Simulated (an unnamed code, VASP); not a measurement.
# One calculation of Ru, two programs

```
Ru
1.0
     0.00000    2.67809    2.67809
     2.67809    0.00000    2.67809
     2.67809    2.67809    0.00000
Ru
2
Direct
  0.12500 0.12500 0.12500
  0.87500 0.87500 0.87500
```

Alike in both runs: task single point; functional LDA; k mesh 11 × 11 × 11; occupations fermi-dirac, width 0.1 eV; no spin polarisation.

```csv
,VASP,unnamed code
version,VASP 6.6.1,unnamed code
potentials or method,"VASP PAW LDA potentials, release 64 (Ru_pv), cutoff 520 eV","plane waves (420 eV) with PAW, scalar-relativistic"
valence electrons in the cell,28,32
```

VASP gave:

| Property | Result |
| --- | --- |
| pressure (GPa) | 0.9 |

Q: What did the unnamed code give for the same quantities?

A: Pressure (GPa): 0.0.

LDA's correlation is that of Perdew and Zunger in VASP and of Perdew and Wang (1992) in the unnamed code. VASP's potentials hold 28 valence electrons a cell and the unnamed code's 32, so a difference there can come from the potentials and not from the codes.
